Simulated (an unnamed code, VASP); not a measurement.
## AlGeIr3: VASP beside the unnamed code

```
Al Ge Ir
1.0
     4.04282    0.00000    0.00000
    -2.02141    3.50118    0.00000
     0.00000    0.00000    4.99104
Al Ge Ir
1 1 3
Direct
  0.66667 0.33333 0.00000
  0.33333 0.66667 0.50000
  0.00000 0.00000 0.75525
  0.00000 0.00000 0.24475
  0.66667 0.33333 0.50000
```

Change from the starting cell: species swapped into the GaNi3As type (P-6m2, No. 187).

Alike in both runs: task relaxation of cell and atoms; functional PBE; k mesh 6 × 6 × 4; occupations gaussian, width 0.1 eV; no spin polarisation.

|  | VASP | unnamed code |
| --- | --- | --- |
| version | VASP 6.6.1 | unnamed code |
| potentials or method | VASP PAW PBE potentials, release 64 (Al, Ge_d, Ir), cutoff 600 eV | scalar-relativistic, plane waves, PAW |
| valence electrons in the cell | 44 | 68 |

|  | VASP | unnamed code | unnamed code less VASP |
| --- | --- | --- | --- |
| gap on the k mesh at the Fermi level, each at its own relaxed structure (eV) | none | none | - |
| relaxed volume (Å³/atom) | 16.26 | 16.25 | -0.009 |
| relaxed length of the cell vector where the two differ most in proportion (Å) | 5.363 | 5.358 | -0.0048 |

A gap of «none» marks a metal or a gap that the smearing closes. VASP's potentials hold 44 valence electrons a cell and the unnamed code's 68, so a difference there can come from the potentials and not from the codes.

Spin-orbit coupling is off throughout. Noted on VASP's run: the volume moved by over 15 %.

Run times:

- unnamed code: 16 s of wall time on 1 thread of an Intel Xeon Gold 6455B (Sapphire Rapids), started by `dft run input.yaml --threads 1 --pin off --max-ram 2560MiB --backend cpu --events-out ev --progress --plain --runs-dir out`.

Each run was timed once on a host shared with other jobs, which can slow it. The unnamed code's time covers its whole relaxation, of 5 steps. The unnamed code was a development build. These times show the scale of the cost.
